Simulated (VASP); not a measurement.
# Fe: single point with LDA

Fe:

```
Fe
1.0
     1.70008   -1.72624    0.00000
     1.70008    1.72624    0.00000
     0.00000    0.00000    3.70970
Fe
2
Direct
  0.50000 0.50000 0.50000
  0.00000 0.00000 0.00000
```

| Property | Result |
| --- | --- |
| Program | VASP 6.6.1 |
| Task | single point |
| Functional | LDA |
| Potentials or basis | VASP PAW LDA potentials, release 64 (Fe) |
| Cutoff | 600 eV |
| k mesh | 6 × 6 × 4 |
| Occupations | methfessel-paxton, width 0.1 eV |
| Spin | non-collinear spin, typed start |
| Starting moments | [[0.0, 0.0, 3.5], [0.0, 0.0, 3.5]] μB |

```
Pressure                                              : -23.1 GPa
Band gap on the k mesh                                : zero (bands 16 and 17 overlap by 1.93 eV)
Net moment                                            : 2.44 μB per cell
Valence electrons inside the program's atomic spheres : Fe 7.37
```

Stress tensor (GPa, compression positive):
```
-17.21   0.00   0.00
  0.00 -18.72   0.00
  0.00   0.00 -33.45
```

Levels at points of the mesh, in eV from the Fermi level:
| k point | band 12 | band 13 | band 14 | band 15 | band 16 | band 17 | band 18 | band 19 | band 20 | band 21 |
| --- | --- | --- | --- | --- | --- | --- | --- | --- | --- | --- |
| (0.00, 0.00, 0.00) | -0.90 | -0.80 | -0.46 | 0.17 | 0.20 | 0.54 | 0.61 | 0.94 | 1.59 | 1.64 |
| (0.50, 0.00, 0.00) | -1.68 | -1.28 | -1.28 | -0.49 | -0.49 | 0.04 | 0.04 | 0.50 | 0.50 | 2.36 |
| (0.00, 0.50, 0.00) | -1.68 | -1.28 | -1.28 | -0.49 | -0.49 | 0.04 | 0.04 | 0.50 | 0.50 | 2.36 |
| (0.50, 0.50, 0.00) | 0.40 | 0.86 | 0.88 | 1.39 | 1.44 | 1.52 | 1.52 | 1.97 | 2.00 | 3.35 |
| (0.00, 0.00, 0.50) | -0.83 | -0.75 | -0.75 | -0.73 | -0.73 | -0.14 | -0.14 | 0.21 | 0.21 | 0.24 |
| (0.50, 0.00, 0.50) | -0.72 | 0.04 | 0.04 | 0.18 | 0.18 | 0.28 | 0.28 | 0.41 | 0.41 | 1.36 |
| (0.00, 0.50, 0.50) | -0.72 | 0.04 | 0.04 | 0.18 | 0.18 | 0.28 | 0.28 | 0.41 | 0.41 | 1.36 |
| (0.50, 0.50, 0.50) | -1.95 | -0.91 | -0.91 | 0.34 | 0.34 | 0.87 | 0.87 | 1.99 | 1.99 | 8.60 |

Moments on the atoms (μB; x, y, z):
```
Fe  0.00 0.00 1.19
Fe  0.00 0.00 1.19
```

Wall time 3.4 min on 1 thread of Intel Xeon 8259CL, with other jobs on the host, peak memory 0.2 GiB.

Caveat: the k points lie up to 0.43 Å⁻¹ apart, too coarse for converged energies and pressures of a metal.
